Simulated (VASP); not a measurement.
# AlBiN3 (R3c) in VASP: further runs

The runs below take AlBiN3 through single point, with PBE.

Everything below comes from runs of VASP 6.6.1. Logs are shortened: lines on timing, memory, paths and dates and some standing lists are left out, and cuts for length are marked.

### 1 The cell of the first run

The structure is trigonal, space group R3c (No. 161). Conventional cell: a = 5.452 Å, b = 5.452 Å, c = 13.583 Å, α = 90.00°, β = 90.00°, γ = 120.00°. Bi (site symmetry 3) has 9 N at 2.29 to 2.93 Å and 1 Al at 3.02 Å within 3.1 Å. Within 2.5 Å of N (site symmetry 1) lie 2 Al at 1.88 to 2.03 Å and 1 Bi at 2.29 Å. Within 2.5 Å of Al (site symmetry 3) lie 6 N at 1.88 to 2.03 Å.

### 2 Single point, PBE

INCAR reads:

```
SYSTEM = AlBiN3
PREC = Accurate ; ENCUT = 600
EDIFF = 1E-6 ; ISMEAR = 1
SIGMA = 0.0949 ; LREAL = .FALSE.
LASPH = .TRUE. ; NELM = 120
ALGO = Normal ; ISIF = 2
LWAVE = .FALSE. ; LCHARG = .FALSE.
GGA = PE ; NBANDS = 44
GGA_COMPAT = .FALSE.
```

KPOINTS reads:

```
Automatic mesh
0
G
  4 4 4
  0 0 0
```

POSCAR reads:

```
AlBiN3
1.0
    2.7258150000      4.7212450000      0.0000000000
   -2.7258150000      4.7212450000      0.0000000000
    0.0000000000     -3.1474970000      4.5277110000
Bi N Al
2 6 2
Direct
    0.0000000000      0.0000000000      0.0000000000
    0.5000000000      0.5000000000      0.5000000000
    0.4907000000      0.4354000000      0.8743000000
    0.9482000000      0.4907000000      0.8743000000
    0.4354000000      0.9482000000      0.8743000000
    0.4482000000      0.9354000000      0.3743000000
    0.9354000000      0.9907000000      0.3743000000
    0.9907000000      0.4482000000      0.3743000000
    0.2222000000      0.2222000000      0.6666000000
    0.7222000000      0.7222000000      0.1666000000
```

Potentials or basis: VASP PAW PBE potentials, release 64 (Bi_d, N, Al).

On the command line:

```bash
$ cat potpaw_PBE.64/Bi_d/POTCAR potpaw_PBE.64/N/POTCAR potpaw_PBE.64/Al/POTCAR > POTCAR
$ mpirun -np 1 vasp_std > vasp.out
```

OUTCAR:

```text
SYSTEM = AlBiN3
   PREC = Accurate
   ENCUT = 600
   EDIFF = 1E-6
   ISMEAR = 1
   LREAL = .FALSE.
   LASPH = .TRUE.
   NELM = 120
   ISIF = 2
   GGA = PE

 ion  position               nearest neighbor table
   1  0.000  0.000  0.000-   7 2.29   8 2.29   6 2.29   4 2.64   5 2.64   3 2.64   9 3.02  10 3.24
                            10 3.24  10 3.24   9 3.49   9 3.49   9 3.49   2 3.88   2 3.88   2 3.88
   2  0.500  0.500  0.500-   3 2.29   4 2.29   5 2.29   8 2.64   6 2.64   7 2.64  10 3.02   9 3.24
                             9 3.24   9 3.24  10 3.49  10 3.49  10 3.49   1 3.88   1 3.88   1 3.88
   3  0.491  0.435  0.874-   9 1.88  10 2.03   2 2.29   1 2.64
   4  0.948  0.491  0.874-   9 1.88  10 2.03   2 2.29   1 2.64
   5  0.435  0.948  0.874-   9 1.88  10 2.03   2 2.29   1 2.64
   6  0.448  0.935  0.374-  10 1.88   9 2.03   1 2.29   2 2.64
   7  0.935  0.991  0.374-  10 1.88   9 2.03   1 2.29   2 2.64
   8  0.991  0.448  0.374-  10 1.88   9 2.03   1 2.29   2 2.64
   9  0.222  0.222  0.667-   3 1.88   5 1.88   4 1.88   7 2.03   8 2.03   6 2.03   1 3.02   2 3.24
                             2 3.24   2 3.24   1 3.49   1 3.49   1 3.49
  10  0.722  0.722  0.167-   7 1.88   6 1.88   8 1.88   3 2.03   4 2.03   5 2.03   2 3.02   1 3.24
                             1 3.24   1 3.24   2 3.49   2 3.49   2 3.49

  LATTYP: Found a trigonal (rhomboedric) cell.
 ALAT       =     5.5142467374
 COS(alpha) =     0.5112909741

  Lattice vectors:

 A1 = (   2.7258150000,   1.5737480000,   4.5277110000)
 A2 = (  -2.7258150000,   1.5737480000,   4.5277110000)
 A3 = (   0.0000000000,  -3.1474970000,   4.5277110000)

Analysis of symmetry for initial positions (statically):
=====================================================================
 Subroutine PRICEL returns:
 Original cell was already a primitive cell.

 Routine SETGRP: Setting up the symmetry group for a
 trigonal (rhombohedral) supercell.

 Subroutine GETGRP returns: Found  6 space group operations
 (whereof  3 operations were pure point group operations)
 out of a pool of 12 trial point group operations.

The static configuration has the point symmetry C_3 .
 The point group associated with its full space group is C_3v.

Analysis of symmetry for dynamics (positions and initial velocities):
=====================================================================
 Subroutine PRICEL returns:
 Original cell was already a primitive cell.

 Routine SETGRP: Setting up the symmetry group for a
 trigonal (rhombohedral) supercell.

 Subroutine GETGRP returns: Found  6 space group operations
 (whereof  3 operations were pure point group operations)
 out of a pool of 12 trial point group operations.

The dynamic configuration has the point symmetry C_3 .
 The point group associated with its full space group is C_3v.

 Subroutine INISYM returns: Found  6 space group operations
 (whereof  3 operations are pure point group operations),
 and found     1 'primitive' translations

----------------------------------------------------------------------------------------

                                     Primitive cell

  volume of cell :     116.5364

  direct lattice vectors                    reciprocal lattice vectors
     2.725815000  4.721245000  0.000000000     0.183431377  0.105904269  0.073620725
    -2.725815000  4.721245000  0.000000000    -0.183431377  0.105904269  0.073620725
     0.000000000 -3.147497000  4.527711000     0.000000000  0.000000000  0.220862153

  length of vectors
     5.451625607  5.451625607  5.514245575     0.224238256  0.224238256  0.220862153

  position of ions in fractional coordinates (direct lattice)
     0.000000000  0.000000000  0.000000000
     0.500000000  0.500000000  0.500000000
     0.490700000  0.435400000  0.874300000
     0.948200000  0.490700000  0.874300000
     0.435400000  0.948200000  0.874300000
     0.448200000  0.935400000  0.374300000
     0.935400000  0.990700000  0.374300000
     0.990700000  0.448200000  0.374300000
     0.222200000  0.222200000  0.666600000
     0.722200000  0.722200000  0.166600000

  ion indices of the primitive-cell ions
   primitive index   ion index
                 1           1
                 2           2
                 3           3
                 4           4
                 5           5
                 6           6
                 7           7
                 8           8
                 9           9
                10          10

----------------------------------------------------------------------------------------

 KPOINTS: Automatic mesh

Automatic generation of k-mesh.
 Grid dimensions read from file:
 generate k-points for:    4    4    4

 Generating k-lattice:

  Cartesian coordinates                     Fractional coordinates (reciprocal lattice)
     0.045857844  0.026476067  0.018405181     0.250000000  0.000000000  0.000000000
    -0.045857844  0.026476067  0.018405181     0.000000000  0.250000000  0.000000000
     0.000000000  0.000000000  0.055215538     0.000000000  0.000000000  0.250000000

  Length of vectors
     0.056059564  0.056059564  0.055215538

  Shift w.r.t. Gamma in fractional coordinates (k-lattice)
     0.000000000  0.000000000  0.000000000

 Subroutine IBZKPT returns following result:
 ===========================================

 Found     13 irreducible k-points:

 Following reciprocal coordinates:
            Coordinates               Weight
  0.000000  0.000000  0.000000      1.000000
  0.250000  0.000000  0.000000      6.000000
  0.500000  0.000000  0.000000      3.000000
  0.250000  0.250000 -0.000000      6.000000
  0.500000  0.250000  0.000000     12.000000
 -0.250000  0.250000  0.000000      6.000000
  0.500000  0.500000 -0.000000      3.000000
  0.000000  0.000000  0.250000      2.000000
  0.250000  0.000000  0.250000      6.000000
  0.500000  0.000000  0.250000      6.000000
  0.250000  0.250000  0.250000      6.000000
  0.500000  0.250000  0.250000      6.000000
  0.000000  0.000000  0.500000      1.000000
   k-points           NKPTS =     13   k-points in BZ     NKDIM =     13   number of bands    NBANDS=     44
   number of dos      NEDOS =    301   number of ions     NIONS =     10
   total plane-waves  NPLWV = 110592
   dimension x,y,z NGX =    48 NGY =   48 NGZ =   48
   dimension x,y,z NGXF=    96 NGYF=   96 NGZF=   96
   ions per type =               2   6   2
   NGX,Y,Z   is equivalent  to a cutoff of  14.64, 14.64, 14.47 a.u.
   NGXF,Y,Z  is equivalent  to a cutoff of  29.27, 29.27, 28.94 a.u.
 SYSTEM =  AlBiN3
   PREC   = accura    normal or accurate (medium, high low for compatibility)
   ISTART =      0    job   : 0-new  1-cont  2-samecut
   ICHARG =      2    charge: 1-file 2-atom 10-const
   ISPIN  =      1    spin polarized calculation?
   LNONCOLLINEAR =      F non collinear calculations
   LSORBIT =      F    spin-orbit coupling
   LASPH  =      T    aspherical Exc in radial PAW
   ENCUT  =  600.0 eV  44.10 Ry    6.64 a.u.  10.89 10.89 11.01*2*pi/ulx,y,z
   NELM   =    120;   NELMIN=  2; NELMDL= -5     # of ELM steps
   EDIFF  = 0.1E-05   stopping-criterion for ELM
   LREAL  =      F    real-space projection
   EDIFFG = 0.1E-04   stopping-criterion for IOM
   NSW    =      0    number of steps for IOM
   IBRION =     -1    ionic relax: 0-MD 1-quasi-New 2-CG
   NFREE  =      0    steps in history (QN), initial steepest desc. (CG)
   ISIF   =      2    stress and relaxation
   ISYM   =      2    0-nonsym 1-usesym 2-fastsym
   POTIM  = 0.5000    time-step for ionic-motion
   TEBEG  =    0.0;   TEEND  =   0.0 temperature during run
   PSTRESS=    0.0 pullay stress
   NELECT =      66.0000    total number of electrons
   NUPDOWN=      -1.0000    fix difference up-down
   EMIN   =  10.00;   EMAX   =-10.00  energy-range for DOS
   EFERMI =   0.00;   METHOD = LEGACY
   ISMEAR =     1;   SIGMA  =   0.09  broadening in eV -4-tet -1-fermi 0-gaus
   EFERMI_NEDOS =   21; number of points for ismear=-14 and -15
   IALGO  =     38    algorithm
   IMIX   =      4    mixing-type and parameters
     AMIX     =   0.40;   BMIX     =  1.00
     AMIX_MAG =   1.60;   BMIX_MAG =  1.00
  volume/ion in A,a.u.               =      11.65        78.64
  Fermi-wavevector in a.u.,A,eV,Ry     =   1.354469  2.559575 24.961047  1.834585
  Thomas-Fermi vector in A             =   2.481638
   LORBIT       =      0    0 simple, 1 ext, 2 COOP (PROOUT), +10 PAW based schemes
   GGA     = PE    functional components
   LHFCALC =     F    Hartree Fock is set to
   AEXX    =    0.0000 exact exchange contribution
   IVDW    =     0    specifies the selected vdW correction
   LEPSILON=     F    determine dielectric tensor
   LRPA    =     F    only Hartree local field effects (RPA)
 non-spin polarized calculation
 Methfessel and Paxton  Order N= 1 SIGMA  =   0.09
  energy-cutoff  :      600.00
  volume of cell :      116.54
 maximum number of plane-waves:      3910
 NGX is ok and might be reduce to    48
   NGX = 21   NGY = 21   NGZ = 23

 number of electron      66.0000003 magnetization

 Free energy of the ion-electron system (eV)
  ---------------------------------------------------
  ext. energy  EPLUGINS =         0.00000000
  ---------------------------------------------------
  free energy    TOTEN  =       -57.82577384 eV

  energy without entropy =      -57.81654371  energy(sigma->0) =      -57.82269713

 E-fermi :   7.5349     XC(G=0): -11.6102

 val. band max:        7.5290777931   @ k =  -0.2500   0.2500   0.0000
 cond. band min:       7.5515725856   @ k =   0.2500   0.0000   0.0000
 fundamental gap:      0.0224947925
 Fermi energy:         7.5349223225

 k-point     1 :       0.0000    0.0000    0.0000
  band No.  band energies     occupation
      1     -14.7102      2.00000
      2     -14.7102      2.00000
      3     -14.6689      2.00000
      4     -14.6689      2.00000
      5     -14.6358      2.00000
      6     -14.6272      2.00000
[... 36 lines left out ...]
     43      15.4019      0.00000
     44      17.6188      0.00000
[... 523 lines left out ...]
      4     -14.6684      2.00000
      5     -14.6119      2.00000
      6     -14.6119      2.00000
[... 36 lines left out ...]
     43      17.3916      0.00000
     44      17.3916      0.00000

------------------------ aborting loop because EDIFF is reached ----------------------------------------

  FORCE on cell =-STRESS in cart. coord.  units (eV):
  Direction    XX          YY          ZZ          XY          YZ          ZX
  --------------------------------------------------------------------------------------
  -------------------------------------------------------------------------------------
  Total        6.4945739      6.4945600      9.1413421     -0.0000000     -0.0000007      0.0000000
  in kB       89.2893451     89.2891532    125.6779055     -0.0000000     -0.0000093      0.0000000
  external PRESSURE =     101.4188013 kB  Pullay stress =       0.0000000 kB

 VOLUME and BASIS-vectors are now :
 -----------------------------------------------------------------------------
  energy-cutoff  :      600.00
  volume of cell :      116.54
      direct lattice vectors                 reciprocal lattice vectors
     2.725815000  4.721245000  0.000000000     0.183431377  0.105904269  0.073620725
    -2.725815000  4.721245000  0.000000000    -0.183431377  0.105904269  0.073620725
     0.000000000 -3.147497000  4.527711000     0.000000000  0.000000000  0.220862153

 POSITION                                       TOTAL-FORCE (eV/Angst)
 -----------------------------------------------------------------------------------
      0.00000      0.00000      0.00000        -0.000000      0.000000     -0.796893
      0.00000      3.14750      2.26386        -0.000000      0.000000     -0.796893
      0.15074      1.62049      3.95858         0.525524      0.449740      0.605308
      1.24706      4.04154      3.95858        -0.652249      0.230247      0.605308
     -1.39780      3.78046      3.95858         0.126724     -0.679987      0.605308
     -1.32802      5.35421      1.69472        -0.126724     -0.679987      0.605308
     -0.15074      7.91548      1.69472        -0.525524      0.449740      0.605308
      1.47875      5.61529      1.69472         0.652249      0.230247      0.605308
      0.00000     -0.00000      3.01817        -0.000000      0.000000     -1.019032
      0.00000      6.29499      0.75432        -0.000000      0.000000     -1.019032
 -----------------------------------------------------------------------------------
    total drift:                               -0.000000      0.000020     -0.001138

  FREE ENERGIE OF THE ION-ELECTRON SYSTEM (eV)
  ---------------------------------------------------
  free  energy   TOTEN  =       -57.8257738378 eV

  energy  without entropy=      -57.8165437072  energy(sigma->0) =      -57.82269713
```

Run time: 2.1 min. Hardware: 1 thread of Intel Xeon (Emerald Rapids), shared host; peak memory 0.35 GiB.

What came out:

```yaml
Free_energy: -57.8258 eV
Pressure: 10.1 GPa
Largest_force: 1.019 eV/Å
Band_gap_on_the_k_mesh: zero (bands 33 and 34 overlap by 0.33 eV)
```

Forces in eV/Å, atoms in the order of the input:
```
Bi   0.000  0.000 -0.797
Bi   0.000  0.000 -0.797
N    0.526  0.450  0.605
N   -0.652  0.230  0.605
N    0.127 -0.680  0.605
N   -0.127 -0.680  0.605
N   -0.526  0.450  0.605
N    0.652  0.230  0.605
Al   0.000  0.000 -1.019
Al   0.000  0.000 -1.019
```

Stress tensor (GPa, compression positive):
```
 8.93  0.00  0.00
 0.00  8.93  0.00
 0.00  0.00 12.57
```

Caveat: the cell stands under pressure; spin-orbit coupling is left out, which moves the levels of the heavy elements; forces of over 1 eV/Å act on the atoms, so gaps and moduli don't describe the material at rest.

### 3 Single point, PBE

INCAR reads:

```
PREC     = Accurate       # precision mode
ENCUT    = 600            # plane-wave cutoff, eV
EDIFF    = 1E-6           # SCF threshold, eV
ISMEAR   = 1              # smearing method
SIGMA    = 0.1            # smearing width, eV
LREAL    = False          # projectors in reciprocal space
LASPH    = True           # aspherical terms in the spheres
NELM     = 120            # most SCF steps
ALGO     = Normal         # electronic algorithm
ISIF     = 2              # what is computed and relaxed
LWAVE    = False          # write WAVECAR
LCHARG   = False          # write CHGCAR
GGA      = PE             # functional
NBANDS   = 44             # bands
GGA_COMPAT= False
```

KPOINTS reads:

```
regular mesh
0
Gamma
  4 4 4
```

POSCAR is that of step 2.

Potentials or basis: VASP PAW PBE potentials, release 64 (Bi_d, N, Al).

On the command line:

```bash
$ cat potpaw_PBE.64/Bi_d/POTCAR potpaw_PBE.64/N/POTCAR potpaw_PBE.64/Al/POTCAR > POTCAR
$ mpirun -np 1 vasp_std > vasp.out
```

Run time: 1.9 min. Hardware: 1 thread of Intel Xeon (Emerald Rapids), shared host; peak memory 0.35 GiB.

The run converged. Its results:

| Property | Result |
| --- | --- |
| Free energy | -57.8263 eV |
| Pressure | 10.1 GPa |
| Largest force | 1.019 eV/Å |
| Band gap on the k mesh | zero (bands 33 and 34 overlap by 0.33 eV) |

Forces in eV/Å, atoms in the order of the input:
```
Bi   0.000  0.000 -0.797
Bi   0.000  0.000 -0.797
N    0.526  0.450  0.606
N   -0.652  0.231  0.606
N    0.126 -0.680  0.606
N   -0.126 -0.680  0.606
N   -0.526  0.450  0.606
N    0.652  0.231  0.606
Al   0.000  0.000 -1.019
Al   0.000  0.000 -1.019
```

Stress tensor (GPa, compression positive):
```
 8.92  0.00  0.00
 0.00  8.92  0.00
 0.00  0.00 12.57
```

Levels at points of the mesh, in eV from the Fermi level:
| k point | band 29 | band 30 | band 31 | band 32 | band 33 | band 34 | band 35 | band 36 | band 37 | band 38 |
| --- | --- | --- | --- | --- | --- | --- | --- | --- | --- | --- |
| (0.00, 0.00, 0.00) | -0.39 | -0.27 | -0.26 | -0.07 | -0.07 | 0.90 | 0.90 | 1.17 | 5.90 | 5.90 |
| (0.50, 0.00, 0.00) | -0.53 | -0.53 | -0.04 | -0.04 | 0.21 | 0.21 | 0.38 | 0.38 | 3.85 | 3.85 |
| (0.50, 0.50, 0.00) | -1.45 | -1.33 | -0.48 | -0.40 | -0.22 | 0.02 | 0.47 | 0.78 | 3.27 | 4.38 |
| (0.00, 0.00, 0.50) | -1.13 | -1.13 | 0.14 | 0.14 | 0.14 | 0.14 | 0.52 | 0.52 | 3.92 | 3.92 |

Caveat: the cell stands under pressure; spin-orbit coupling is left out, which moves the levels of the heavy elements; forces of over 1 eV/Å act on the atoms, so gaps and moduli don't describe the material at rest.

The gap in the log of VASP goes by the Fermi energy; the results here count the filled bands.